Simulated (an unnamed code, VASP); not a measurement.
# Two plane-wave programs on InPN

File INCAR:

```
SYSTEM = InPN
ALGO = Normal ; DIPOL = 0.5 0.5 0.360
EDIFF = 1E-6 ; ENCUT = 520
GGA = PE ; GGA_COMPAT = .False.
IDIPOL = 3 ; ISIF = 2
ISMEAR = 0 ; IVDW = 12
LASPH = .True. ; LCHARG = .True.
LDIPOL = .True. ; LELF = .True.
LREAL = .False. ; LVACPOTAV = .True.
LVHAR = .True. ; LWAVE = .False.
NBANDS = 32 ; NELM = 120
NELMDL = -8 ; PREC = Accurate
SIGMA = 0.05
```

Contents of KPOINTS:

```
k-points
0
Gamma
  9 9 1
  0 0 0
```

Contents of POSCAR:

```
InPN
1.0
    4.1676117152      0.0000000000      0.0000000000
   -2.0838058576      3.6092576185      0.0000000000
    0.0000000000      0.0000000000     22.7556022566
P In N
2 2 2
Direct
    0.0000000000      0.0000000000      0.1757808892
    0.3333333333      0.6666666667      0.3347508268
    0.3333333333      0.6666666667      0.2131655372
    0.6666666667      0.3333333333      0.3627942765
    0.6666666667      1.2222222222      0.5122080323
    0.6666666667      1.2222222222      0.5605477769
```

Input for the unnamed code:

```yaml
crystal:
  lattice:
    - [4.1676117152, 0.0, 0.0]
    - [-2.0838058576, 3.6092576185, 0.0]
    - [0.0, 0.0, 22.7556022566]
  atoms:
    - { symbol: P, position: [0.0, 0.0, 0.1757808892] }
    - { symbol: In, position: [0.3333333333, 0.6666666667, 0.2131655372] }
    - { symbol: P, position: [0.3333333333, 0.6666666667, 0.3347508268] }
    - { symbol: In, position: [0.6666666667, 0.3333333333, 0.3627942765] }
    - { symbol: "N", position: [0.6666666667, 1.2222222222, 0.5122080323] }
    - { symbol: "N", position: [0.6666666667, 1.2222222222, 0.5605477769] }
basis:
  ecutwfc: 420
kpoints:
  mp_grid: { grid: [9, 9, 1] }
hamiltonian:
  xc: pbe
  pseudopotentials: { kind: paw, paw: { folder: soft_1 } }
  dispersion: d3bj
scf:
  occupations: { method: gaussian, width: 0.05 }
output:
  forces: true
  eigenvalues: true
  write_density: true
  write_potential: true
  elf: true
  volumetric_format: npy
efield:
  axis: 3
  dipole_correction: true
  ramp_width: 0.04
```

Alike in both runs: task single point; functional PBE; dispersion D3(BJ); k mesh 9 × 9 × 1; occupations gaussian, width 0.05 eV; no spin polarisation.

```csv
,VASP,unnamed code
version,VASP 6.6.1,unnamed code
potentials or method,"VASP PAW PBE potentials, release 64 (P, In_d, N)","scalar-relativistic, plane waves, PAW"
plane-wave cutoff (eV),520,420
valence electrons in the cell,46,46
```

|  | VASP | unnamed code | unnamed code less VASP |
| --- | --- | --- | --- |
| gap on the k mesh at the Fermi level (eV) | none | none | - |
| rms of the force components (eV/Å) | 0.782 | 0.250 | -0.5324 |
| work function, face that differs most (eV) | 2.85 | 2.84 | -0.012 |

A gap of «none» marks a metal or a gap that the smearing closes. One of these differences is far larger than is usual between the two programs; its cause wasn't traced. The unnamed code's warnings: xc potential rough in thin density.

Noted on VASP's run: the standard files for N, O and F lose accuracy on very short bonds.

Run times:

|  | unnamed code | VASP |
| --- | --- | --- |
| wall time | 77 s | not given |
| run on | 1 thread | 1 core |
| processor | Arm Neoverse V2 | virtual AMD Turin |
| launch command | `dft run input.yaml --threads 1 --pin off --max-ram 3072MiB --backend cpu --events-out ev --progress --plain --runs-dir out` | `mpirun -np 1 vasp_std > vasp.out` |

Each time is that of a single run on a host shared with other jobs, which can slow it. A run may also have computed things that aren't shown. The unnamed code was a development build. These times show the scale of the cost.
